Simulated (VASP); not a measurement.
Input of a VASP 6.6.1 run:

POSCAR

```
ZnSn6O16
1.0
    4.8274600300      4.8274600300      0.0000000000
   -4.8274600300      4.8274600300      0.0000000000
    0.0000000000      0.0000000000      6.4759066800
Sn Zn O
6 1 16
Direct
    0.0502386700      0.5004776600      0.2465582000
    0.4830055500     -0.0023047400      0.2457955700
   -0.0060815400      0.0091632200     -0.0010018700
   -0.0167957000      0.5007074200      0.7554555500
    0.5036644100     -0.0028516900      0.7458995600
   -0.0049513700     -0.0089559000      0.4969594400
    0.5932037800      0.5078709500      0.3125901400
    0.0057542600      0.8090784900      0.2405378300
    0.4518063000      0.2811809400      0.2686691200
    0.0059435900      0.1909370800      0.2556079600
    0.4435941000      0.7148763300      0.2203083800
    0.2916938300      0.0161206400     -0.0151407100
    0.8190512300      0.4936897600      0.0293569200
    0.1952161900      0.4865807500     -0.0224771800
    0.6955112800      0.0134012500      0.0106884500
   -0.0169566700      0.8102126800      0.7555098000
    0.5178483500      0.2804409500      0.7077413400
   -0.0209230700      0.1904617200      0.7408246400
    0.5315760800      0.7126565300      0.7567760500
    0.2911234400     -0.0181939900      0.5063934000
    0.8228892600      0.5064791700      0.4786843800
    0.1896592900      0.5126678100      0.5200179700
    0.6975596600     -0.0186962500      0.4795244000
```

The input INCAR.step1:

```
SYSTEM = ZnSn6O16
PREC = Accurate ; ENCUT = 580
ISMEAR = -1 ; SIGMA = 0.01
LREAL = .FALSE. ; LASPH = .TRUE.
NELM = 120 ; NELECT = 196.0
NBANDS = 113 ; GGA = PE
ALGO = Normal ; EDIFF = 1E-5
LWAVE = .TRUE. ; LCHARG = .FALSE.
GGA_COMPAT = .FALSE.
```

INCAR.step2

```
SYSTEM = ZnSn6O16
PREC = Accurate ; ENCUT = 580
EDIFF = 1E-6 ; ISMEAR = -1
SIGMA = 0.01 ; LREAL = .FALSE.
LASPH = .TRUE. ; NELM = 120
ALGO = Normal ; ISIF = 2
LWAVE = .FALSE. ; LCHARG = .FALSE.
METAGGA = R2SCAN ; LMIXTAU = .TRUE.
NELECT = 196.0 ; NBANDS = 113
ISTART = 1 ; GGA_COMPAT = .FALSE.
```

KPOINTS

```
Automatic mesh
0
Gamma
  1 1 1
  0.25 0.25 0.25
```

Potentials or basis: VASP PAW PBE potentials, release 64 (Sn_d, Zn, O).

Command:

```console
$ cat potpaw_PBE.64/Sn_d/POTCAR potpaw_PBE.64/Zn/POTCAR potpaw_PBE.64/O/POTCAR > POTCAR
$ cp INCAR.step1 INCAR
$ mpirun -np 1 vasp_std > vasp.out
$ cp INCAR.step2 INCAR
$ mpirun -np 1 vasp_std > vasp.out
```

**Question.** Estimate the largest force.

**Answer.** 0.415 eV/Å.

Forces on the atoms (eV/Å):
```
Sn   0.019  0.016  0.199
Sn  -0.013 -0.076  0.012
Sn   0.025 -0.017 -0.016
Sn   0.057  0.035 -0.219
Sn  -0.031 -0.111 -0.017
Sn   0.013  0.043  0.015
Zn   0.022 -0.045  0.101
O   -0.049  0.069 -0.026
O    0.152 -0.077 -0.025
O    0.073 -0.027 -0.020
O    0.007  0.344  0.091
O    0.067 -0.051  0.050
O    0.210  0.241 -0.076
O   -0.270 -0.288  0.128
O   -0.016 -0.006  0.008
O   -0.024  0.008  0.009
O    0.194 -0.072 -0.020
O    0.039 -0.012  0.040
O   -0.195  0.178 -0.036
O   -0.064  0.022  0.035
O    0.032  0.096 -0.085
O   -0.227 -0.298 -0.103
O   -0.021  0.028 -0.042
```

Caveat: the cell carries a net charge on a neutralising background, which shifts energy and pressure; the PAW data sets were made with another functional, which shifts forces and pressure a little.

Time and hardware: the r2SCAN single point behind this (23 atoms in its input) needed 14 min (wall time) on one MPI rank of Intel Xeon Platinum 8559C (Emerald Rapids). The host was shared, so the time is rough.
